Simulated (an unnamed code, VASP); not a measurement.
# One calculation of SiC8, two programs

File INCAR:

```
PREC = Accurate
ENCUT = 520
EDIFF = 1E-7
ISMEAR = 0
SIGMA = 0.1
LREAL = False
LASPH = True
NELM = 150
ALGO = Fast
ISIF = 2
LWAVE = False
LCHARG = True
ISPIN = 2
MAGMOM = 0 0 0 0 0 0 0 0 2
LORBIT = 11
LDIPOL = True
IDIPOL = 3
DIPOL = 0.5 0.5 0.246
GGA = PE
IVDW = 12
LELF = True
LVHAR = True
LVACPOTAV = True
NBANDS = 32
```

KPOINTS

```
Automatic mesh
0
Gamma
  6 6 1
```

POSCAR

```
SiC8
1.0
    4.9313048819      0.0000000000      0.0000000000
   -2.4656524409      4.2706353015      0.0000000000
    0.0000000000      0.0000000000     17.4000331942
C Si
8 1
Direct
    0.3333333333      0.1666666667      0.2298865266
    0.3333333333      0.6666666667      0.2298865266
    0.8333333333      0.1666666667      0.2298865266
    0.8333333333      0.6666666667      0.2298865266
    0.1666666667      0.3333333333      0.2298846189
    0.1666666667      0.8333333333      0.2298846189
    0.6666666667      0.3333333333      0.2298846189
    0.6666666667      0.8333333333      0.2298846189
    0.5000000000      0.2500000000      0.3735644134
```

Input for the unnamed code:

```yaml
crystal:
  lattice:
    - [4.9313048819, 0.0, 0.0]
    - [-2.4656524409, 4.2706353015, 0.0]
    - [0.0, 0.0, 17.4000331942]
  atoms:
    - { symbol: C, position: [0.3333333333, 0.1666666667, 0.2298865266] }
    - { symbol: C, position: [0.3333333333, 0.6666666667, 0.2298865266] }
    - { symbol: C, position: [0.8333333333, 0.1666666667, 0.2298865266] }
    - { symbol: C, position: [0.8333333333, 0.6666666667, 0.2298865266] }
    - { symbol: C, position: [0.1666666667, 0.3333333333, 0.2298846189] }
    - { symbol: C, position: [0.1666666667, 0.8333333333, 0.2298846189] }
    - { symbol: C, position: [0.6666666667, 0.3333333333, 0.2298846189] }
    - { symbol: C, position: [0.6666666667, 0.8333333333, 0.2298846189] }
    - { symbol: Si, position: [0.5, 0.25, 0.3735644134], spin: 2.0 }
basis:
  ecutwfc: 420
kpoints:
  mp_grid: { grid: [6, 6, 1] }
hamiltonian:
  xc: pbe
  pseudopotentials: { kind: paw, paw: { folder: soft_1 } }
  dispersion: d3bj
scf:
  occupations: { method: gaussian, width: 0.1 }
output:
  forces: true
  eigenvalues: true
  populations: true
magnetization:
  spin_polarized: true
efield:
  axis: 3
  dipole_correction: true
  ramp_width: 0.04
```

Alike in both runs: task single point; functional PBE; dispersion D3(BJ); k mesh 6 × 6 × 1; occupations gaussian, width 0.1 eV; collinear spin.

|  | VASP | unnamed code |
| --- | --- | --- |
| version | VASP 6.6.1 | unnamed code |
| potentials or method | VASP PAW PBE potentials, release 64 (C, Si) | scalar-relativistic, plane waves, PAW |
| plane-wave cutoff (eV) | 520 | 420 |
| valence electrons in the cell | 36 | 36 |

|  | VASP | unnamed code | unnamed code less VASP |
| --- | --- | --- | --- |
| gap on the k mesh at the Fermi level (eV) | none | none | - |
| rms of the force components (eV/Å) | 0.269 | 0.269 | -0.0001 |
| net moment per atom (μB) | 0.21 | 0.21 | 0.000 |
| size of the moment on the site where the two differ most (μB) | 0.48 | 0.63 | +0.150 |
| work function, face that differs most (eV) | 3.55 | 3.55 | -0.001 |

Site moments also hang on the region over which each program counts them. Atom by atom the forces differ by 0.001 eV/Å (rms over components). A gap of «none» marks a metal or a gap that the smearing closes. The unnamed code's warnings: structure snapped to symmetry.

Run times:

- unnamed code: 45 s of wall time on 1 thread of an Arm Neoverse V1, started by `dft run input.yaml --threads 1 --pin off --max-ram 3072MiB --backend cpu --events-out ev --progress --plain --runs-dir out`.

Each run was timed once on a host shared with other jobs, which can slow it. A run may also have computed things that aren't shown. The unnamed code was a development build. These times show the scale of the cost.
